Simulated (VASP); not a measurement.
# SiGe in VASP: further runs

SiGe is run at these levels: PBE+D3(BJ); tasks: single point.

Everything below comes from runs of VASP 6.6.1. Logs are shortened: lines on timing, memory, paths and dates and some standing lists are left out, and cuts for length are marked.

## 1. The cell of the first run

The cell holds a slab with vacuum, 2 atoms: a = 3.838 Å, b = 3.838 Å, c = 21.276 Å, α = 90.00°, β = 90.00°, γ = 120.00°.

## 2. Single point, PBE+D3(BJ)

The input, INCAR:

```
PREC     = Accurate       # precision mode
ENCUT    = 410            # plane-wave cutoff, eV
EDIFF    = 1E-6           # SCF threshold, eV
ISMEAR   = 0              # smearing method
SIGMA    = 0.1            # smearing width, eV
LREAL    = False          # projectors in reciprocal space
LASPH    = True           # aspherical terms in the spheres
NELM     = 120            # most SCF steps
ALGO     = Normal         # electronic algorithm
ISIF     = 2              # what is computed and relaxed
LWAVE    = False          # write WAVECAR
LCHARG   = False          # write CHGCAR
LDIPOL   = True         
IDIPOL   = 3            
DIPOL    = 0.5 0.5 0.530
GGA      = PE             # functional
IVDW     = 12             # dispersion correction
NBANDS   = 16             # bands
GGA_COMPAT= False        
NELMDL   = -8
```

The input, KPOINTS:

```
regular mesh
0
Gamma
  9 9 1
```

The input, POSCAR:

```
SiGe
1.0
    3.8376428611      0.0000000000      0.0000000000
   -1.9188214306      3.3234962084      0.0000000000
    0.0000000000      0.0000000000     21.2756152758
Si Ge
1 1
Direct
    0.6666666667      0.3333333333      0.5440789902
    0.3333333333      0.6666666667      0.5164412738
```

Potentials or basis: VASP PAW PBE potentials, release 64 (Si, Ge_d).

The run is started by

```sh
> cat potpaw_PBE.64/Si/POTCAR potpaw_PBE.64/Ge_d/POTCAR > POTCAR
> mpirun -np 1 vasp_std > vasp.out
```

OUTCAR:

```text
PREC = Accurate
   ENCUT = 410
   EDIFF = 1E-6
   ISMEAR = 0
   LREAL = False
   LASPH = True
   NELM = 120
   ISIF = 2
   GGA = PE
   IVDW = 12
   NELMDL = -8
 IVDW          = 12

 ion  position               nearest neighbor table
   1  0.667  0.333  0.544-   2 2.29   2 2.29   2 2.29
   2  0.333  0.667  0.516-   1 2.29   1 2.29   1 2.29

  LATTYP: Found a hexagonal cell.
 ALAT       =     3.8376428611
 C/A-ratio  =     5.5439278864

  Lattice vectors:

 A1 = (   3.8376428611,   0.0000000000,   0.0000000000)
 A2 = (  -1.9188214306,   3.3234962084,   0.0000000000)
 A3 = (   0.0000000000,   0.0000000000,  21.2756152758)

Analysis of symmetry for initial positions (statically):
=====================================================================
 Subroutine PRICEL returns:
 Original cell was already a primitive cell.

 Routine SETGRP: Setting up the symmetry group for a
 hexagonal supercell.

 Subroutine GETGRP returns: Found  6 space group operations
 (whereof  6 operations were pure point group operations)
 out of a pool of 24 trial point group operations.

The static configuration has the point symmetry C_3v.

Analysis of symmetry for dynamics (positions and initial velocities):
=====================================================================
 Subroutine PRICEL returns:
 Original cell was already a primitive cell.

 Routine SETGRP: Setting up the symmetry group for a
 hexagonal supercell.

 Subroutine GETGRP returns: Found  6 space group operations
 (whereof  6 operations were pure point group operations)
 out of a pool of 24 trial point group operations.

The dynamic configuration has the point symmetry C_3v.

 Subroutine INISYM returns: Found  6 space group operations
 (whereof  6 operations are pure point group operations),
 and found     1 'primitive' translations

----------------------------------------------------------------------------------------

                                     Primitive cell

  volume of cell :     271.3575

  direct lattice vectors                    reciprocal lattice vectors
     3.837642861  0.000000000  0.000000000     0.260576619  0.150443981  0.000000000
    -1.918821431  3.323496208  0.000000000     0.000000000  0.300887962  0.000000000
     0.000000000  0.000000000 21.275615276     0.000000000  0.000000000  0.047002166

  length of vectors
     3.837642861  3.837642861 21.275615276     0.300887962  0.300887962  0.047002166

  position of ions in fractional coordinates (direct lattice)
     0.666666667  0.333333333  0.544078990
     0.333333333  0.666666667  0.516441274

  ion indices of the primitive-cell ions
   primitive index   ion index
                 1           1
                 2           2

----------------------------------------------------------------------------------------

 KPOINTS: regular mesh

Automatic generation of k-mesh.
 Grid dimensions read from file:
 generate k-points for:    9    9    1

 Generating k-lattice:

  Cartesian coordinates                     Fractional coordinates (reciprocal lattice)
     0.028952958  0.016715998  0.000000000     0.111111111  0.000000000  0.000000000
     0.000000000  0.033431996  0.000000000     0.000000000  0.111111111  0.000000000
     0.000000000  0.000000000  0.047002166     0.000000000  0.000000000  1.000000000

  Length of vectors
     0.033431996  0.033431996  0.047002166

  Shift w.r.t. Gamma in fractional coordinates (k-lattice)
     0.000000000  0.000000000  0.000000000

 Subroutine IBZKPT returns following result:
 ===========================================

 Found     12 irreducible k-points:

 Following reciprocal coordinates:
            Coordinates               Weight
  0.000000  0.000000  0.000000      1.000000
  0.111111 -0.000000  0.000000      6.000000
  0.222222 -0.000000  0.000000      6.000000
  0.333333  0.000000  0.000000      6.000000
  0.444444 -0.000000  0.000000      6.000000
  0.111111  0.111111  0.000000      6.000000
  0.222222  0.111111  0.000000     12.000000
  0.333333  0.111111  0.000000     12.000000
  0.444444  0.111111  0.000000      6.000000
  0.222222  0.222222  0.000000      6.000000
  0.333333  0.222222  0.000000     12.000000
  0.333333  0.333333  0.000000      2.000000
   k-points           NKPTS =     12   k-points in BZ     NKDIM =     12   number of bands    NBANDS=     16
   number of dos      NEDOS =    301   number of ions     NIONS =      2
   total plane-waves  NPLWV = 112896
   dimension x,y,z NGX =    28 NGY =   28 NGZ =  144
   dimension x,y,z NGXF=    56 NGYF=   56 NGZF=  288
   ions per type =               1   1
   NGX,Y,Z   is equivalent  to a cutoff of  12.13, 12.13, 11.25 a.u.
   NGXF,Y,Z  is equivalent  to a cutoff of  24.26, 24.26, 22.50 a.u.
 SYSTEM =  unknown system
   PREC   = accura    normal or accurate (medium, high low for compatibility)
   ISTART =      0    job   : 0-new  1-cont  2-samecut
   ICHARG =      2    charge: 1-file 2-atom 10-const
   ISPIN  =      1    spin polarized calculation?
   LNONCOLLINEAR =      F non collinear calculations
   LSORBIT =      F    spin-orbit coupling
   LASPH  =      T    aspherical Exc in radial PAW
   ENCUT  =  410.0 eV  30.13 Ry    5.49 a.u.   6.34  6.34 35.13*2*pi/ulx,y,z
   NELM   =    120;   NELMIN=  2; NELMDL= -8     # of ELM steps
   EDIFF  = 0.1E-05   stopping-criterion for ELM
   LREAL  =      F    real-space projection
   EDIFFG = 0.1E-04   stopping-criterion for IOM
   NSW    =      0    number of steps for IOM
   IBRION =     -1    ionic relax: 0-MD 1-quasi-New 2-CG
   NFREE  =      0    steps in history (QN), initial steepest desc. (CG)
   ISIF   =      2    stress and relaxation
   ISYM   =      2    0-nonsym 1-usesym 2-fastsym
   POTIM  = 0.5000    time-step for ionic-motion
   TEBEG  =    0.0;   TEEND  =   0.0 temperature during run
   PSTRESS=    0.0 pullay stress
   NELECT =      18.0000    total number of electrons
   NUPDOWN=      -1.0000    fix difference up-down
   EMIN   =  10.00;   EMAX   =-10.00  energy-range for DOS
   EFERMI =   0.00;   METHOD = LEGACY
   ISMEAR =     0;   SIGMA  =   0.10  broadening in eV -4-tet -1-fermi 0-gaus
   EFERMI_NEDOS =   21; number of points for ismear=-14 and -15
   IALGO  =     38    algorithm
   IMIX   =      4    mixing-type and parameters
     AMIX     =   0.40;   BMIX     =  1.00
     AMIX_MAG =   1.60;   BMIX_MAG =  1.00
  volume/ion in A,a.u.               =     135.68       915.61
  Fermi-wavevector in a.u.,A,eV,Ry     =   0.662702  1.252325  5.975327  0.439174
  Thomas-Fermi vector in A             =   1.735854
   LORBIT       =      0    0 simple, 1 ext, 2 COOP (PROOUT), +10 PAW based schemes
   GGA     = PE    functional components
   LHFCALC =     F    Hartree Fock is set to
   AEXX    =    0.0000 exact exchange contribution
   IVDW    =    12    specifies the selected vdW correction
   LEPSILON=     F    determine dielectric tensor
   LRPA    =     F    only Hartree local field effects (RPA)
 non-spin polarized calculation
 Gauss-broadening in eV      SIGMA  =   0.10
  energy-cutoff  :      410.00
  volume of cell :      271.36
 maximum number of plane-waves:      5147
 NGX is ok and might be reduce to    28
   NGX = 13   NGY = 13   NGZ = 71

 dipolmoment           0.000000      0.000000     -0.000723 electrons x Angstroem

 number of electron      18.0000006 magnetization

 dipolmoment           0.000000      0.000000      0.006025 electrons x Angstroem

 Free energy of the ion-electron system (eV)
  ---------------------------------------------------
  ext. energy  EPLUGINS =         0.00000000
  ---------------------------------------------------
  free energy    TOTEN  =        -8.71441882 eV

  energy without entropy =       -8.71164840  energy(sigma->0) =       -8.71303361

 E-fermi :  -2.9636     XC(G=0):  -2.1493

 val. band max:       -2.9711442461   @ k =   0.3333   0.3333   0.0000
 cond. band min:      -2.9561094601   @ k =   0.3333   0.3333   0.0000
 fundamental gap:      0.0150347859
 Fermi energy:        -2.9636268531

 k-point     1 :       0.0000    0.0000    0.0000
  band No.  band energies     occupation
      1     -27.3079      2.00000
      2     -27.2759      2.00000
      3     -27.2759      2.00000
      4     -27.2325      2.00000
      5     -27.2325      2.00000
      6     -14.5261      2.00000
[... 8 lines left out ...]
     15       1.5297      0.00000
     16       2.2912      0.00000

 k-point     2 :       0.1111   -0.0000    0.0000
  band No.  band energies     occupation
      1     -27.3070      2.00000
      2     -27.2765      2.00000
      3     -27.2758      2.00000
      4     -27.2327      2.00000
      5     -27.2312      2.00000
      6     -14.3777      2.00000
[... 8 lines left out ...]
     15       1.6827      0.00000
     16       2.3479      0.00000

 k-point     3 :       0.2222   -0.0000    0.0000
  band No.  band energies     occupation
      1     -27.3046      2.00000
      2     -27.2780      2.00000
      3     -27.2757      2.00000
      4     -27.2332      2.00000
      5     -27.2279      2.00000
      6     -13.9389      2.00000
[... 8 lines left out ...]
     15       2.5850      0.00000
     16       2.8750      0.00000

 k-point     4 :       0.3333    0.0000    0.0000
  band No.  band energies     occupation
      1     -27.3020      2.00000
      2     -27.2797      2.00000
      3     -27.2756      2.00000
      4     -27.2336      2.00000
      5     -27.2240      2.00000
      6     -13.2414      2.00000
[... 8 lines left out ...]
     15       3.8239      0.00000
     16       3.9225      0.00000

 k-point     5 :       0.4444   -0.0000    0.0000
  band No.  band energies     occupation
      1     -27.3004      2.00000
      2     -27.2808      2.00000
      3     -27.2756      2.00000
      4     -27.2338      2.00000
      5     -27.2215      2.00000
      6     -12.4527      2.00000
[... 8 lines left out ...]
     15       4.0956      0.00000
     16       4.2737      0.00000

 k-point     6 :       0.1111    0.1111    0.0000
  band No.  band energies     occupation
      1     -27.3053      2.00000
      2     -27.2775      2.00000
      3     -27.2757      2.00000
      4     -27.2329      2.00000
      5     -27.2290      2.00000
      6     -14.0838      2.00000
[... 8 lines left out ...]
     15       2.3197      0.00000
     16       2.8441      0.00000

 k-point     7 :       0.2222    0.1111    0.0000
  band No.  band energies     occupation
      1     -27.3027      2.00000
      2     -27.2790      2.00000
      3     -27.2758      2.00000
      4     -27.2330      2.00000
      5     -27.2258      2.00000
      6     -13.5112      2.00000
[... 8 lines left out ...]
     15       2.7798      0.00000
     16       3.4676      0.00000

 k-point     8 :       0.3333    0.1111    0.0000
  band No.  band energies     occupation
      1     -27.3006      2.00000
      2     -27.2803      2.00000
      3     -27.2758      2.00000
      4     -27.2330      2.00000
      5     -27.2229      2.00000
      6     -12.7264      2.00000
[... 8 lines left out ...]
     15       3.7592      0.00000
     16       4.4278      0.00000

 k-point     9 :       0.4444    0.1111    0.0000
  band No.  band energies     occupation
      1     -27.2997      2.00000
      2     -27.2808      2.00000
      3     -27.2759      2.00000
      4     -27.2329      2.00000
      5     -27.2218      2.00000
      6     -12.1644      2.00000
[... 8 lines left out ...]
     15       4.7304      0.00000
     16       4.8794      0.00000

 k-point    10 :       0.2222    0.2222    0.0000
  band No.  band energies     occupation
      1     -27.3005      2.00000
      2     -27.2799      2.00000
      3     -27.2762      2.00000
      4     -27.2321      2.00000
      5     -27.2242      2.00000
      6     -12.8314      2.00000
[... 8 lines left out ...]
     15       3.4017      0.00000
     16       3.5990      0.00000

 k-point    11 :       0.3333    0.2222    0.0000
  band No.  band energies     occupation
      1     -27.2990      2.00000
      2     -27.2804      2.00000
      3     -27.2766      2.00000
      4     -27.2310      2.00000
      5     -27.2236      2.00000
      6     -12.0443      2.00000
[... 8 lines left out ...]
     15       4.4849      0.00000
     16       4.6418      0.00000

 k-point    12 :       0.3333    0.3333    0.0000
  band No.  band energies     occupation
      1     -27.2982      2.00000
      2     -27.2803      2.00000
      3     -27.2770      2.00000
      4     -27.2291      2.00000
      5     -27.2248      2.00000
      6     -11.5543      2.00000
[... 8 lines left out ...]
     15       4.0930      0.00000
     16       4.6302      0.00000

------------------------ aborting loop because EDIFF is reached ----------------------------------------

 vacuum level on the upper side and lower side of the slab       (xc-potential included)        -0.119        -0.206

 Edisp (eV)   -0.35974

 E8    (eV) :    -0.1659

  FORCE on cell =-STRESS in cart. coord.  units (eV):
  Direction    XX          YY          ZZ          XY          YZ          ZX
  --------------------------------------------------------------------------------------
  -------------------------------------------------------------------------------------
  Total       1.60168     1.60168     0.02874    -0.00000     0.00000    -0.00000
  in kB       9.45678     9.45678     0.16971    -0.00000     0.00000    -0.00000
  external pressure =        6.36 kB  Pullay stress =        0.00 kB

 VOLUME and BASIS-vectors are now :
 -----------------------------------------------------------------------------
  energy-cutoff  :      410.00
  volume of cell :      271.36
      direct lattice vectors                 reciprocal lattice vectors
     3.837642861  0.000000000  0.000000000     0.260576619  0.150443981  0.000000000
    -1.918821431  3.323496208  0.000000000     0.000000000  0.300887962  0.000000000
     0.000000000  0.000000000 21.275615276     0.000000000  0.000000000  0.047002166

 POSITION                                       TOTAL-FORCE (eV/Angst)
 -----------------------------------------------------------------------------------
      1.91882      1.10783     11.57562        -0.000000     -0.000000      0.148302
     -0.00000      2.21566     10.98761         0.000000      0.000000     -0.148302
 -----------------------------------------------------------------------------------
    total drift:                                0.000001     -0.000002      0.000772

  FREE ENERGIE OF THE ION-ELECTRON SYSTEM (eV)
  ---------------------------------------------------
  free  energy   TOTEN  =        -9.0741569670 eV

  energy  without entropy=       -9.0713865459  energy(sigma->0) =       -9.07277176

 vacuum level on the upper side and lower side of the slab         1.440         1.353
```

Run time: 83 s. Hardware: 1 thread of Intel Xeon 8259CL, shared host; peak memory 0.34 GiB.

Results:

```
Free energy                : -9.0742 eV
Largest force              : 0.148 eV/Å
Band gap on the k mesh     : 0.01 eV
Dispersion energy per atom : -0.180 eV
```

Forces in eV/Å, atoms in the order of the input:
```
Si   0.000  0.000  0.148
Ge   0.000  0.000 -0.148
```

Levels at points of the mesh, in eV from the valence-band top:
```
           k point  band 7  band 8  band 9  band 10  band 11  band 12
(0.00, 0.00, 0.00)   -3.41   -0.69   -0.69     1.82     2.40     3.69
```

Caveat: semilocal functionals underestimate gaps, and a narrow one can read as zero.

## 3. Single point, PBE+D3(BJ)

The input, INCAR:

```
  ALGO = Normal
  DIPOL = 0.5 0.5 0.530
  EDIFF = 1E-6
  ENCUT = 410
  GGA = PE
  GGA_COMPAT = F
  IDIPOL = 3
  ISIF = 2
  ISMEAR = 0
  IVDW = 12
  LASPH = T
  LCHARG = F
  LDIPOL = T
  LREAL = F
  LWAVE = F
  NBANDS = 16
  NELM = 120
  NELMDL = -8
  PREC = Accurate
  SIGMA = 0.1
```

The input, KPOINTS:

```
k-points
0
Gamma
  9 9 1
```

The input, POSCAR:

```
SiGe
1.0
    3.8376427291      0.0000000000      0.0000000000
   -1.9188213645      3.3234960940      0.0000000000
    0.0000000000      0.0000000000     21.2756153435
Si Ge
1 1
Direct
    0.0000000000      1.0000000000      0.5440789917
    0.3333333333      0.6666666667      0.5164412744
```

Potentials or basis: VASP PAW PBE potentials, release 64 (Si, Ge_d).

The run is started by

```sh
> cat potpaw_PBE.64/Si/POTCAR potpaw_PBE.64/Ge_d/POTCAR > POTCAR
> mpirun -np 1 vasp_std > vasp.out
```

It took 73 s on 1 thread of Intel Xeon 8481C, shared host; peak memory 0.34 GiB.

It converged, with:

```
Free energy                : -9.0742 eV
Largest force              : 0.148 eV/Å
Band gap on the k mesh     : 0.01 eV
Dispersion energy per atom : -0.180 eV
```

Forces on the atoms (eV/Å):
```
Si   0.000  0.000  0.148
Ge   0.000  0.000 -0.148
```

Levels at points of the mesh, in eV from the valence-band top:
| k point | band 5 | band 6 | band 7 | band 8 | band 9 | band 10 | band 11 | band 12 | band 13 | band 14 |
| --- | --- | --- | --- | --- | --- | --- | --- | --- | --- | --- |
| (0.00, 0.00, 0.00) | -24.26 | -11.55 | -3.41 | -0.69 | -0.69 | 1.82 | 2.40 | 3.69 | 3.69 | 4.26 |

Caveat: semilocal functionals underestimate gaps, and a narrow one can read as zero.
